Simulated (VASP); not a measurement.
# ZnSe in VASP: a series of runs

Runs on ZnSe. Level: PBE+D3(BJ). Tasks: single point.

Everything below comes from runs of VASP 6.6.1. Logs are shortened: lines on timing, memory, paths and dates and some standing lists are left out, and cuts for length are marked.

**1. The cell of the first run**

The cell holds a slab with vacuum, 2 atoms: a = 3.877 Å, b = 3.877 Å, c = 28.000 Å, α = 90.00°, β = 90.00°, γ = 120.00°.

**2. Single point, PBE+D3(BJ)**

The input, INCAR:

```
  PREC = Accurate
  ENCUT = 400
  EDIFF = 1E-6
  ISMEAR = 0
  SIGMA = 0.02
  LREAL = F
  LASPH = T
  NELM = 120
  ALGO = Normal
  ISIF = 2
  LWAVE = F
  LCHARG = F
  LDIPOL = T
  IDIPOL = 3
  DIPOL = 0.5 0.5 0.500
  GGA = PE
  IVDW = 12
  NBANDS = 16
  GGA_COMPAT = F
  NELMDL = -8
```

The input, KPOINTS:

```
regular mesh
0
Gamma
  9 9 1
```

The input, POSCAR:

```
ZnSe
1.0
    3.8770000000      0.0000000000      0.0000000000
   -1.9385000000      3.3575804905      0.0000000000
    0.0000000000      0.0000000000     28.0000000000
Zn Se
1 1
Direct
    0.3333333333      0.6666666667      0.5000000000
    0.6666666667      0.3333333333      0.5000000000
```

Potentials or basis: VASP PAW PBE potentials, release 64 (Zn, Se).

Run with:

```
$ cat potpaw_PBE.64/Zn/POTCAR potpaw_PBE.64/Se/POTCAR > POTCAR
$ mpirun -np 1 vasp_std > vasp.out
```

OUTCAR:

```text
PREC = Accurate
   ENCUT = 400
   EDIFF = 1E-6
   ISMEAR = 0
   LREAL = F
   LASPH = T
   NELM = 120
   ISIF = 2
   GGA = PE
   IVDW = 12
   NELMDL = -8
 IVDW          = 12

 ion  position               nearest neighbor table
   1  0.333  0.667  0.500-   2 2.24   2 2.24   2 2.24
   2  0.667  0.333  0.500-   1 2.24   1 2.24   1 2.24

  LATTYP: Found a hexagonal cell.
 ALAT       =     3.8770000000
 C/A-ratio  =     7.2220789270

  Lattice vectors:

 A1 = (   3.8770000000,   0.0000000000,   0.0000000000)
 A2 = (  -1.9385000000,   3.3575804905,   0.0000000000)
 A3 = (   0.0000000000,   0.0000000000,  28.0000000000)

Analysis of symmetry for initial positions (statically):
=====================================================================
 Subroutine PRICEL returns:
 Original cell was already a primitive cell.

 Routine SETGRP: Setting up the symmetry group for a
 hexagonal supercell.

 Subroutine GETGRP returns: Found 12 space group operations
 (whereof 12 operations were pure point group operations)
 out of a pool of 24 trial point group operations.

The static configuration has the point symmetry D_3h.

Analysis of symmetry for dynamics (positions and initial velocities):
=====================================================================
 Subroutine PRICEL returns:
 Original cell was already a primitive cell.

 Routine SETGRP: Setting up the symmetry group for a
 hexagonal supercell.

 Subroutine GETGRP returns: Found 12 space group operations
 (whereof 12 operations were pure point group operations)
 out of a pool of 24 trial point group operations.

The dynamic configuration has the point symmetry D_3h.

 Subroutine INISYM returns: Found 12 space group operations
 (whereof 12 operations are pure point group operations),
 and found     1 'primitive' translations

----------------------------------------------------------------------------------------

                                     Primitive cell

  volume of cell :     364.4855

  direct lattice vectors                    reciprocal lattice vectors
     3.877000000  0.000000000  0.000000000     0.257931390  0.148916758  0.000000000
    -1.938500000  3.357580491  0.000000000     0.000000000  0.297833515  0.000000000
     0.000000000  0.000000000 28.000000000     0.000000000  0.000000000  0.035714286

  length of vectors
     3.877000000  3.877000000 28.000000000     0.297833515  0.297833515  0.035714286

  position of ions in fractional coordinates (direct lattice)
     0.333333333  0.666666667  0.500000000
     0.666666667  0.333333333  0.500000000

  ion indices of the primitive-cell ions
   primitive index   ion index
                 1           1
                 2           2

----------------------------------------------------------------------------------------

 KPOINTS: regular mesh

Automatic generation of k-mesh.
 Grid dimensions read from file:
 generate k-points for:    9    9    1

 Generating k-lattice:

  Cartesian coordinates                     Fractional coordinates (reciprocal lattice)
     0.028659043  0.016546306  0.000000000     0.111111111  0.000000000  0.000000000
     0.000000000  0.033092613  0.000000000     0.000000000  0.111111111  0.000000000
     0.000000000  0.000000000  0.035714286     0.000000000  0.000000000  1.000000000

  Length of vectors
     0.033092613  0.033092613  0.035714286

  Shift w.r.t. Gamma in fractional coordinates (k-lattice)
     0.000000000  0.000000000  0.000000000

 Subroutine IBZKPT returns following result:
 ===========================================

 Found     12 irreducible k-points:

 Following reciprocal coordinates:
            Coordinates               Weight
  0.000000  0.000000  0.000000      1.000000
  0.111111  0.000000  0.000000      6.000000
  0.222222 -0.000000  0.000000      6.000000
  0.333333  0.000000  0.000000      6.000000
  0.444444 -0.000000  0.000000      6.000000
  0.111111  0.111111  0.000000      6.000000
  0.222222  0.111111  0.000000     12.000000
  0.333333  0.111111  0.000000     12.000000
  0.444444  0.111111  0.000000      6.000000
  0.222222  0.222222  0.000000      6.000000
  0.333333  0.222222  0.000000     12.000000
  0.333333  0.333333  0.000000      2.000000
   k-points           NKPTS =     12   k-points in BZ     NKDIM =     12   number of bands    NBANDS=     16
   number of dos      NEDOS =    301   number of ions     NIONS =      2
   total plane-waves  NPLWV = 150528
   dimension x,y,z NGX =    28 NGY =   28 NGZ =  192
   dimension x,y,z NGXF=    56 NGYF=   56 NGZF=  384
   ions per type =               1   1
   NGX,Y,Z   is equivalent  to a cutoff of  12.01, 12.01, 11.40 a.u.
   NGXF,Y,Z  is equivalent  to a cutoff of  24.01, 24.01, 22.80 a.u.
 SYSTEM =  unknown system
   PREC   = accura    normal or accurate (medium, high low for compatibility)
   ISTART =      0    job   : 0-new  1-cont  2-samecut
   ICHARG =      2    charge: 1-file 2-atom 10-const
   ISPIN  =      1    spin polarized calculation?
   LNONCOLLINEAR =      F non collinear calculations
   LSORBIT =      F    spin-orbit coupling
   LASPH  =      T    aspherical Exc in radial PAW
   ENCUT  =  400.0 eV  29.40 Ry    5.42 a.u.   6.32  6.32 45.66*2*pi/ulx,y,z
   NELM   =    120;   NELMIN=  2; NELMDL= -8     # of ELM steps
   EDIFF  = 0.1E-05   stopping-criterion for ELM
   LREAL  =      F    real-space projection
   EDIFFG = 0.1E-04   stopping-criterion for IOM
   NSW    =      0    number of steps for IOM
   IBRION =     -1    ionic relax: 0-MD 1-quasi-New 2-CG
   NFREE  =      0    steps in history (QN), initial steepest desc. (CG)
   ISIF   =      2    stress and relaxation
   ISYM   =      2    0-nonsym 1-usesym 2-fastsym
   POTIM  = 0.5000    time-step for ionic-motion
   TEBEG  =    0.0;   TEEND  =   0.0 temperature during run
   PSTRESS=    0.0 pullay stress
   NELECT =      18.0000    total number of electrons
   NUPDOWN=      -1.0000    fix difference up-down
   EMIN   =  10.00;   EMAX   =-10.00  energy-range for DOS
   EFERMI =   0.00;   METHOD = LEGACY
   ISMEAR =     0;   SIGMA  =   0.02  broadening in eV -4-tet -1-fermi 0-gaus
   EFERMI_NEDOS =   21; number of points for ismear=-14 and -15
   IALGO  =     38    algorithm
   IMIX   =      4    mixing-type and parameters
     AMIX     =   0.40;   BMIX     =  1.00
     AMIX_MAG =   1.60;   BMIX_MAG =  1.00
  volume/ion in A,a.u.               =     182.24      1229.83
  Fermi-wavevector in a.u.,A,eV,Ry     =   0.600628  1.135022  4.908356  0.360754
  Thomas-Fermi vector in A             =   1.652558
   LORBIT       =      0    0 simple, 1 ext, 2 COOP (PROOUT), +10 PAW based schemes
   GGA     = PE    functional components
   LHFCALC =     F    Hartree Fock is set to
   AEXX    =    0.0000 exact exchange contribution
   IVDW    =    12    specifies the selected vdW correction
   LEPSILON=     F    determine dielectric tensor
   LRPA    =     F    only Hartree local field effects (RPA)
 non-spin polarized calculation
 Gauss-broadening in eV      SIGMA  =   0.02
  energy-cutoff  :      400.00
  volume of cell :      364.49
 maximum number of plane-waves:      6649
 NGX is ok and might be reduce to    28
   NGX = 13   NGY = 13   NGZ = 91

 number of electron      18.0000016 magnetization

 dipolmoment           0.000000      0.000000      0.000000 electrons x Angstroem

 Free energy of the ion-electron system (eV)
  ---------------------------------------------------
  ext. energy  EPLUGINS =         0.00000000
  ---------------------------------------------------
  free energy    TOTEN  =        -5.28380357 eV

  energy without entropy =       -5.28380357  energy(sigma->0) =       -5.28380357

 E-fermi :  -4.6918     XC(G=0):  -1.5359

 val. band max:       -4.7834631996   @ k =   0.0000   0.0000   0.0000
 cond. band min:      -2.3723972297   @ k =   0.0000   0.0000   0.0000
 fundamental gap:      2.4110659699
 Fermi energy:        -4.6917526825

 k-point     1 :       0.0000    0.0000    0.0000
  band No.  band energies     occupation
      1     -17.8424      2.00000
      2     -11.7383      2.00000
      3     -11.7382      2.00000
      4     -11.0475      2.00000
      5     -11.0475      2.00000
      6     -10.9093      2.00000
[... 8 lines left out ...]
     15       1.6104      0.00000
     16       1.9426      0.00000

 k-point     2 :       0.1111    0.0000    0.0000
  band No.  band energies     occupation
      1     -17.7612      2.00000
      2     -11.7396      2.00000
      3     -11.7002      2.00000
      4     -11.0690      2.00000
      5     -11.0494      2.00000
      6     -10.9059      2.00000
[... 8 lines left out ...]
     15       1.7197      0.00000
     16       1.8419      0.00000

 k-point     3 :       0.2222   -0.0000    0.0000
  band No.  band energies     occupation
      1     -17.5430      2.00000
      2     -11.7235      2.00000
      3     -11.5982      2.00000
      4     -11.1199      2.00000
      5     -11.0543      2.00000
      6     -10.8987      2.00000
[... 8 lines left out ...]
     15       2.1425      0.00000
     16       2.2725      0.00000

 k-point     4 :       0.3333    0.0000    0.0000
  band No.  band energies     occupation
      1     -17.2686      2.00000
      2     -11.6427      2.00000
      3     -11.4704      2.00000
      4     -11.1727      2.00000
      5     -11.0598      2.00000
      6     -10.8974      2.00000
[... 8 lines left out ...]
     15       2.8510      0.00000
     16       3.0092      0.00000
[... 96 lines left out ...]
 k-point    10 :       0.2222    0.2222    0.0000
  band No.  band energies     occupation
      1     -17.1420      2.00000
      2     -11.6196      2.00000
      3     -11.3663      2.00000
      4     -11.1829      2.00000
      5     -11.0739      2.00000
      6     -10.8696      2.00000
[... 8 lines left out ...]
     15       2.8937      0.00000
     16       3.2158      0.00000

 k-point    11 :       0.3333    0.2222    0.0000
  band No.  band energies     occupation
      1     -16.9877      2.00000
      2     -11.5162      2.00000
      3     -11.2928      2.00000
      4     -11.1998      2.00000
      5     -11.0836      2.00000
      6     -10.7941      2.00000
[... 8 lines left out ...]
     15       3.9714      0.00000
     16       4.0208      0.00000

 k-point    12 :       0.3333    0.3333    0.0000
  band No.  band energies     occupation
      1     -16.9342      2.00000
      2     -11.4745      2.00000
      3     -11.2923      2.00000
      4     -11.2005      2.00000
      5     -11.0919      2.00000
      6     -10.7029      2.00000
[... 8 lines left out ...]
     15       4.8076      0.00000
     16       4.9129      0.00000

------------------------ aborting loop because EDIFF is reached ----------------------------------------

 vacuum level on the upper side and lower side of the slab       (xc-potential included)        -0.006        -0.006

 Edisp (eV)   -0.30468

 E8    (eV) :    -0.1371

  FORCE on cell =-STRESS in cart. coord.  units (eV):
  Direction    XX          YY          ZZ          XY          YZ          ZX
  --------------------------------------------------------------------------------------
  -------------------------------------------------------------------------------------
  Total       4.47747     4.47747    -0.06800     0.00000    -0.00000     0.00000
  in kB      19.68172    19.68172    -0.29892     0.00000    -0.00000     0.00000
  external pressure =       13.02 kB  Pullay stress =        0.00 kB

 VOLUME and BASIS-vectors are now :
 -----------------------------------------------------------------------------
  energy-cutoff  :      400.00
  volume of cell :      364.49
      direct lattice vectors                 reciprocal lattice vectors
     3.877000000  0.000000000  0.000000000     0.257931390  0.148916758  0.000000000
    -1.938500000  3.357580491  0.000000000     0.000000000  0.297833515  0.000000000
     0.000000000  0.000000000 28.000000000     0.000000000  0.000000000  0.035714286

 POSITION                                       TOTAL-FORCE (eV/Angst)
 -----------------------------------------------------------------------------------
     -0.00000      2.23839     14.00000         0.000000      0.000000      0.000000
      1.93850      1.11919     14.00000        -0.000000      0.000000      0.000000
 -----------------------------------------------------------------------------------
    total drift:                               -0.000005      0.000003     -0.000000

  FREE ENERGIE OF THE ION-ELECTRON SYSTEM (eV)
  ---------------------------------------------------
  free  energy   TOTEN  =        -5.5884804451 eV

  energy  without entropy=       -5.5884804451  energy(sigma->0) =       -5.58848045

 vacuum level on the upper side and lower side of the slab         0.856         0.856
```

It took 1.8 min on 1 thread of Intel Xeon 8481C, shared host; peak memory 0.39 GiB.

What came out:

| Quantity | Value |
| --- | --- |
| Free energy | -5.5885 eV |
| Band gap on the k mesh | 2.41 eV |
| Dispersion energy per atom | -0.152 eV |

Levels at points of the mesh, in eV from the valence-band top:
| k point | band 6 | band 7 | band 8 | band 9 | band 10 | band 11 | band 12 | band 13 |
| --- | --- | --- | --- | --- | --- | --- | --- | --- |
| (0.00, 0.00, 0.00) | -6.13 | -2.09 | 0.00 | 0.00 | 2.41 | 5.01 | 5.32 | 5.69 |

**3. Single point, PBE+D3(BJ)**

This run uses another cell than the first one.

The input, INCAR:

```
SYSTEM = ZnSe
PREC = Accurate
ENCUT = 400
EDIFF = 1E-6
ISMEAR = 0
SIGMA = 0.02
LREAL = .False.
LASPH = .True.
NELM = 120
ALGO = Normal
ISIF = 2
LWAVE = .False.
LCHARG = .True.
LDIPOL = .True.
IDIPOL = 3
DIPOL = 0.5 0.5 0.500
GGA = PE
IVDW = 12
LELF = .True.
LVHAR = .True.
LVACPOTAV = .True.
NBANDS = 16
GGA_COMPAT = .False.
NELMDL = -8
```

The input, KPOINTS:

```
regular mesh
0
Gamma
  9 9 1
  0 0 0
```

The input, POSCAR:

```
ZnSe
1.0
    4.2030000000      0.0000000000      0.0000000000
   -2.1015000000      3.6399047721      0.0000000000
    0.0000000000      0.0000000000     28.0000000000
Zn Se
1 1
Direct
    0.3333333333      0.6666666667      0.5000000000
    0.6666666667      0.3333333333      0.5000000000
```

Potentials or basis: VASP PAW PBE potentials, release 64 (Zn, Se).

Run with:

```
$ cat potpaw_PBE.64/Zn/POTCAR potpaw_PBE.64/Se/POTCAR > POTCAR
$ mpirun -np 1 vasp_std > vasp.out
```

OUTCAR:

```text
SYSTEM = ZnSe
   PREC = Accurate
   ENCUT = 400
   EDIFF = 1E-6
   ISMEAR = 0
   LREAL = .False.
   LASPH = .True.
   NELM = 120
   ISIF = 2
   GGA = PE
   IVDW = 12
   NELMDL = -8
 IVDW          = 12

 ion  position               nearest neighbor table
   1  0.333  0.667  0.500-   2 2.43   2 2.43   2 2.43
   2  0.667  0.333  0.500-   1 2.43   1 2.43   1 2.43

  LATTYP: Found a hexagonal cell.
 ALAT       =     4.2030000000
 C/A-ratio  =     6.6619081608

  Lattice vectors:

 A1 = (   4.2030000000,   0.0000000000,   0.0000000000)
[... 404 lines left out ...]
 Edisp (eV)   -0.25039

 E8    (eV) :    -0.1117

  FORCE on cell =-STRESS in cart. coord.  units (eV):
  Direction    XX          YY          ZZ          XY          YZ          ZX
  --------------------------------------------------------------------------------------
  -------------------------------------------------------------------------------------
  Total      -1.87397    -1.87397    -0.07093     0.00000     0.00000     0.00000
  in kB      -7.00916    -7.00916    -0.26529     0.00000     0.00000     0.00000
  external pressure =       -4.76 kB  Pullay stress =        0.00 kB

 VOLUME and BASIS-vectors are now :
 -----------------------------------------------------------------------------
  energy-cutoff  :      400.00
  volume of cell :      428.36
      direct lattice vectors                 reciprocal lattice vectors
     4.203000000  0.000000000  0.000000000     0.237925291  0.137366231  0.000000000
    -2.101500000  3.639904772  0.000000000     0.000000000  0.274732462  0.000000000
     0.000000000  0.000000000 28.000000000     0.000000000  0.000000000  0.035714286

 POSITION                                       TOTAL-FORCE (eV/Angst)
 -----------------------------------------------------------------------------------
     -0.00000      2.42660     14.00000        -0.000000      0.000000      0.000000
      2.10150      1.21330     14.00000         0.000000     -0.000000      0.000000
 -----------------------------------------------------------------------------------
    total drift:                                0.000002     -0.000001     -0.000000

  FREE ENERGIE OF THE ION-ELECTRON SYSTEM (eV)
  ---------------------------------------------------
  free  energy   TOTEN  =        -5.7586175237 eV

  energy  without entropy=       -5.7586175237  energy(sigma->0) =       -5.75861752

 vacuum level on the upper side and lower side of the slab         0.757         0.757
```

OSZICAR:

```text
N       E                     dE             d eps       ncg     rms          rms(c)
DAV:   1     0.751284082776E+02    0.75128E+02   -0.51558E+03   432   0.608E+02
DAV:   2     0.244969358330E+01   -0.72679E+02   -0.69683E+02   520   0.157E+02
DAV:   3    -0.577037668891E+01   -0.82201E+01   -0.81709E+01   432   0.474E+01
[... 14 lines left out ...]
DAV:  18    -0.550821921768E+01   -0.36632E-04   -0.29908E-06   384   0.448E-03    0.103E-03
DAV:  19    -0.550822518091E+01   -0.59632E-05   -0.29436E-07   416   0.248E-03    0.514E-04
DAV:  20    -0.550822706999E+01   -0.18891E-05   -0.47479E-08   384   0.995E-04    0.365E-04
DAV:  21    -0.550822902875E+01   -0.19588E-05   -0.36589E-08   368   0.134E-03    0.245E-04
DAV:  22    -0.550822979659E+01   -0.76784E-06   -0.73475E-09   344   0.754E-04
   1 F= -.57586175E+01 E0= -.57586175E+01  d E =-.513767E-27
```

stdout:

```text
POSCAR found type information on POSCAR ZnSe
 POSCAR found :  2 types and       2 ions
 scaLAPACK will be used
 LDA part: xc-table for (Slater+PW92), standard interpolation
 POSCAR, INCAR and KPOINTS ok, starting setup
 FFT: planning ... GRIDC
 FFT: planning ... GRID_SOFT
 FFT: planning ... GRID
 WAVECAR not read
 entering main loop
 -----------------------------------------------------------------------------
|                                                                             |
|           W    W    AA    RRRRR   N    N  II  N    N   GGGG   !!!           |
|           W    W   A  A   R    R  NN   N  II  NN   N  G    G  !!!           |
|           W    W  A    A  R    R  N N  N  II  N N  N  G       !!!           |
|           W WW W  AAAAAA  RRRRR   N  N N  II  N  N N  G  GGG   !            |
|           WW  WW  A    A  R   R   N   NN  II  N   NN  G    G                |
|           W    W  A    A  R    R  N    N  II  N    N   GGGG   !!!           |
|                                                                             |
|     Did not find any points to average over, which means that no vacuum     |
|     field-free region was found. Please increase the size of  your cell     |
|     in the dimension of the dipole correction to obtain accurate            |
|     workfunction values.                                                    |
|                                                                             |
 -----------------------------------------------------------------------------
```

Wall time 2 min (1 thread of Intel Xeon 8481C, shared host); peak memory 0.41 GiB.

What came out:

- Free energy: -5.7586 eV
- Band gap on the k mesh: 1.28 eV (least direct gap 1.49 eV)
- Dispersion energy per atom: -0.125 eV
